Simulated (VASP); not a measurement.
**GaN: G0W0 quasiparticle levels with r2SCAN**

GaN:

```xyz
4
Lattice="3.3000 0.0000 0.0000 -1.6500 2.8579 0.0000 0.0000 0.0000 4.7559" Properties=species:S:1:pos:R:3 pbc="T T T"
Ga    0.0000    1.9053    1.1890
Ga    1.6500    0.9526    3.5669
N     1.6500    0.9526    1.1890
N     0.0000    1.9053    3.5669
```

```
Program                         : VASP 6.6.1
Task                            : G0W0 quasiparticle levels
Functional                      : r2SCAN
Potentials or basis             : VASP PAW PBE potentials, release 64 (Ga_d_GW, N_GW)
Cutoff                          : 500 eV
k mesh                          : 3 × 3 × 2
Occupations                     : gaussian, width 0.01 eV
Spin                            : no spin polarisation
Dipole correction               : no
GW scheme                       : G0W0
GW iterations                   : 1
Cutoff of the response function : 60
Frequency points                : 48
Empty bands                     : 30
Further INCAR settings          : ALGO = EVGW0; EDIFF = 1e-08; NBANDS = 48
```

- Quasiparticle gap: 2.25 eV
- Least direct quasiparticle gap: 2.25 eV
- Band gap of the starting levels on the mesh: 1.85 eV
- Least direct gap of the starting levels on the mesh: 1.85 eV

It took 61 s on 1 thread of Intel(R) Xeon(R) 6975P-C (Granite Rapids) (shared host), peak memory 0.4 GiB.

Caveat: the k points lie up to 0.73 Å⁻¹ apart; bands, screening cutoff and mesh are small and nothing is extrapolated, so the quasiparticle values aren't converged.
